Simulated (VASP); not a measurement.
Wanted: the native input for a VASP 6.6.1 run.

| Item | Value |
| --- | --- |
| Task | single point |
| Functional | HSE06 |
| Potentials or basis | VASP PAW PBE potentials, release 64 (Ba_sv, Hf_pv, O) |
| Cutoff | 520 eV |
| k mesh | 4 × 4 × 4 |
| Occupations | gaussian, width 0.01 eV |
| Spin | no spin polarisation |
| Dipole correction | no |
| Grid for exact exchange (PRECFOCK) | Fast |
| Further INCAR settings | ALGO = Normal; EDIFF = 1e-06; NBANDS = 27 |
| Share of exact exchange | 0.25 |
| Screening parameter | 0.2079 1/Å |

Crystal: BaHfO3.

```
Ba Hf O
1.0
     4.09352    0.00000    0.00000
     0.00000    4.09352    0.00000
     0.00000    0.00000    4.22228
Ba Hf O
1 1 3
Direct
  0.00000 0.00000 0.00000
  0.50000 0.50000 0.50000
  0.50000 0.50000 0.00000
  0.50000 0.00000 0.50000
  0.00000 0.50000 0.50000
```

This cell differs from its parent crystal: epitaxial xy strain -2.0%.

These files were run (other wordings do the same):

POSCAR

```
BaHfO3
1.0
    4.0935175954      0.0000000000      0.0000000000
    0.0000000000      4.0935175954      0.0000000000
    0.0000000000      0.0000000000      4.2222813319
Ba Hf O
1 1 3
Direct
    0.0000000000      0.0000000000      0.0000000000
    0.5000000000      0.5000000000      0.5000000000
    0.5000000000      0.5000000000      0.0000000000
    0.5000000000      0.0000000000      0.5000000000
    0.0000000000      0.5000000000      0.5000000000
```

INCAR.step1

```
PREC = Accurate
ENCUT = 520
EDIFF = 1E-5
ISMEAR = 0
SIGMA = 0.01
LREAL = False
LASPH = True
NELM = 60
ALGO = Normal
ISIF = 2
LWAVE = True
LCHARG = False
GGA = PE
NBANDS = 27
KPAR = 4
```

INCAR.step2

```
PREC = Accurate
ENCUT = 520
EDIFF = 1E-6
ISMEAR = 0
SIGMA = 0.01
LREAL = False
LASPH = True
NELM = 60
ALGO = Normal
ISIF = 2
LWAVE = False
LCHARG = False
GGA = PE
LHFCALC = True
HFSCREEN = 0.2079
PRECFOCK = Fast
ISTART = 1
NBANDS = 27
KPAR = 4
```

KPOINTS

```
Automatic mesh
0
Gamma
  4 4 4
```

Potentials or basis: VASP PAW PBE potentials, release 64 (Ba_sv, Hf_pv, O).

Run with:

```bash
$ cat potpaw_PBE.64/Ba_sv/POTCAR potpaw_PBE.64/Hf_pv/POTCAR potpaw_PBE.64/O/POTCAR > POTCAR
$ cp INCAR.step1 INCAR
$ mpirun -np 4 vasp_std > vasp.out
$ cp INCAR.step2 INCAR
$ mpirun -np 4 vasp_std > vasp.out
```

Results of the run:

```
Pressure               : 4.1 GPa
Band gap on the k mesh : 5.02 eV (least direct gap 5.26 eV)
```

Caveat: the cell differs from its parent crystal (epitaxial xy strain -2.0%); the stress differs along the axes, from -1 to 7 GPa; the PAW data sets were made with another functional, which shifts forces and pressure a little; spin-orbit coupling is left out, which moves the levels of the heavy elements.

It took 19 min on 4 MPI ranks on Oxide Virtual Turin-like Processor (shared host), peak memory 0.29 GiB a rank.
